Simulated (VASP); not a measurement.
A run of VASP 6.6.1 is set up as follows.

File INCAR:

```
  PREC = Accurate
  ENCUT = 520
  EDIFF = 1E-7
  ISMEAR = -1
  SIGMA = 0.05
  LREAL = Auto
  LASPH = T
  NELM = 60
  ALGO = Normal
  ISIF = 2
  LWAVE = F
  LCHARG = F
  GGA = PE
  ISYM = 0
  NBANDS = 116
```

KPOINTS

```
Automatic mesh
0
Gamma
  1 1 1
  0.25 0.25 0.25
```

File POSCAR:

```
Fe5Co
1.0
    6.5850490000     -0.2081250000      0.1148480000
   -0.2081250000      6.4634040000     -0.0780520000
    0.1148480000     -0.0780520000      6.5184220000
Fe Co
20 4
Direct
    0.0112441604      0.1671203666      0.3212122059
    0.8443193006      0.8503318979      0.1695489679
    0.5090007818      0.3329042831      0.5118906268
    0.6668958561      1.0123142957      0.5171881324
    0.3344511616      0.4941332395      0.8356366066
    0.5122098892      0.8253637281      1.0088343480
    0.1967496649      0.0017334032      1.0088167029
    0.3533718184      0.3391857339      0.1711156593
    0.6930695895      0.1749339676      0.1413775128
    0.8546259635     -0.0150436983      0.8192931858
    0.5236339737      0.6638024732      0.3331143329
    0.3488002850     -0.0011780343      0.3465872625
    0.1830828686      0.6651913171      0.1723607050
    0.1847269948      0.4947429194      0.5067398442
    0.5091982971      0.1502932237      0.8239241462
    0.0205109371      0.6641649573      0.8258289757
    0.1600140333      0.1418236003      0.6772062815
    0.6962766472      0.6496089740      0.6531243757
    0.8483277828      0.4959561546      0.3254724258
   -0.0032571221      0.3357874298      1.0130003787
    0.3509964581      0.8360612039      0.6625223111
    0.8402915833      0.3464577774      0.6749205428
    0.0083402087      0.8422968424      0.4942214691
    0.6712750339      0.5009029932     -0.0186120375
```

Potentials or basis: VASP PAW PBE potentials, release 64 (Fe, Co).

The run is started by

```sh
$ cat potpaw_PBE.64/Fe/POTCAR potpaw_PBE.64/Co/POTCAR > POTCAR
$ mpirun -np 1 vasp_std > vasp.out
```

Q: Estimate the pressure.

A: -23.2 GPa.

Q: Estimate the largest force.

A: 1.800 eV/Å.

Stress tensor (GPa, compression positive):
```
-26.47  -1.34   5.09
 -1.34 -19.95  -4.38
  5.09  -4.38 -23.28
```

Caveat: the k points lie up to 0.97 Å⁻¹ apart, too coarse for converged energies, forces and pressures; the atoms stand as in a frame of molecular dynamics; the run has no spin polarisation. Spin polarisation is off, so any magnetic state and its effect on volume and gap are missing.

Cost: the PBE single point behind this (24 atoms in its input) needed 4.1 min on one MPI rank of Intel Xeon Platinum 8259CL (Skylake/Cascade Lake). The host was shared with other jobs.
